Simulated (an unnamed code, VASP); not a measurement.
# One calculation of Ga2Sb2CO, two programs

```
Sb Ga O C
1.0
     4.33438    0.00000    0.00000
    -2.16719    3.75368    0.00000
     0.00000    0.00000   23.61974
Sb Ga O C
2 2 1 1
Direct
  0.00000 0.00000 0.16935
  0.33333 0.66667 0.32597
  0.33333 0.66667 0.20681
  0.66667 0.33333 0.35859
  0.11111 0.22222 0.48983
  0.11111 0.22222 0.53852
```

Alike in both runs: task single point; functional PBE; dispersion D3(BJ); k mesh 6 × 6 × 1; occupations gaussian, width 0.1 eV; no spin polarisation.

```csv
,VASP,unnamed code
version,VASP 6.6.1,unnamed code
potentials or method,"VASP PAW PBE potentials, release 64 (Sb_d_GW, Ga_d, O, C)","scalar-relativistic, plane waves, PAW"
plane-wave cutoff (eV),520,420
valence electrons in the cell,66,66
```

|  | VASP | unnamed code | unnamed code less VASP |
| --- | --- | --- | --- |
| gap on the k mesh at the Fermi level (eV) | 0.02 | 0.02 | +0.001 |
| least direct gap on the mesh (eV) | 0.16 | 0.16 | +0.004 |
| rms of the force components (eV/Å) | 0.226 | 0.494 | +0.2687 |

One of these differences is far larger than is usual between the two programs; its cause wasn't traced.

Spin-orbit coupling is off throughout. Noted on VASP's run: the standard files for N, O and F lose accuracy on very short bonds.

Run times:

|  | VASP | unnamed code |
| --- | --- | --- |
| wall time | not given | 24 s |
| run on | 1 core | 1 thread |
| processor | Intel Xeon 6975P-C (Granite Rapids) | Arm Neoverse V1 |
| launch command | `mpirun -np 1 vasp_std > vasp.out` | `dft run input.yaml --threads 1 --pin off --max-ram 3072MiB --backend cpu --events-out ev --progress --plain --runs-dir out` |

Each time is that of a single run on a shared host, so it is rough. A run may also have computed things that aren't shown. The unnamed code was a development build. These times show the scale of the cost.
